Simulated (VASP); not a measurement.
Input of a VASP 6.6.1 run:

The input INCAR:

```
  PREC = Accurate
  ENCUT = 520
  EDIFF = 1E-6
  ISMEAR = -1
  SIGMA = 0.1
  LREAL = F
  LASPH = T
  NELM = 150
  ALGO = Normal
  ISIF = 2
  LWAVE = F
  LCHARG = F
  LMAXMIX = 4
  LDAU = T
  LDAUTYPE = 2
  LDAUL = -1 2 -1
  LDAUU = 0 1.48 0
  LDAUJ = 0 0 0
  LDAUPRINT = 1
  GGA = PE
  IBRION = 2
  NSW = 80
  EDIFFG = -0.01
  KPAR = 4
```

Contents of KPOINTS:

```
regular mesh
0
Gamma
  4 6 4
```

Contents of POSCAR:

```
BaTiO3
1.0
   -3.9521350800      0.0000000000     -3.9843723000
    0.0000000000     -3.9521350800      0.0000000000
   -3.9521350800      0.0000000000      3.9843723000
Ba Ti O
2 2 6
Direct
    0.0000000000      0.0000000000      0.0000000000
    0.5000000000      0.0000000000      0.5000000000
    0.9890000000      0.5000000000      0.5110000000
    0.4890000000      0.5000000000      0.0110000000
    0.7605000000      0.5000000000      0.7395000000
    0.2605000000      0.5000000000      0.2395000000
    0.5060000000      0.0000000000      0.9940000000
    0.0060000000      0.0000000000      0.4940000000
    0.7560000000      0.5000000000      0.2440000000
    0.2560000000      0.5000000000      0.7440000000
```

Potentials or basis: VASP PAW PBE potentials, release 64 (Ba_sv, Ti_sv, O).

Launch:

```console
$ cat potpaw_PBE.64/Ba_sv/POTCAR potpaw_PBE.64/Ti_sv/POTCAR potpaw_PBE.64/O/POTCAR > POTCAR
$ mpirun -np 4 vasp_std > vasp.out
```

Q: What does it give for the band gap on the k mesh?

A: 1.97 eV.

Q: Predict the energy gained by relaxing.

A: 6.6 meV/atom.

Eigenvalues of the final occupation matrices:
```tsv
site	spin	trace	eigenvalues
site 3 d	1	0.85	0.12 0.12 0.12 0.25 0.25
site 3 d	2	0.85	0.12 0.12 0.12 0.25 0.25
site 4 d	1	0.85	0.12 0.12 0.12 0.25 0.25
site 4 d	2	0.85	0.12 0.12 0.12 0.25 0.25
```

Caveat: spin-orbit coupling is left out, which moves the levels of the heavy elements. A k mesh can miss the band edges.

Timing: the PBE+U relaxation behind this (10 atoms in its input) needed 2.6 min of wall time on 4 MPI ranks of Intel Xeon Platinum 8488C (Sapphire Rapids). The host was shared with other jobs, which can slow a run.
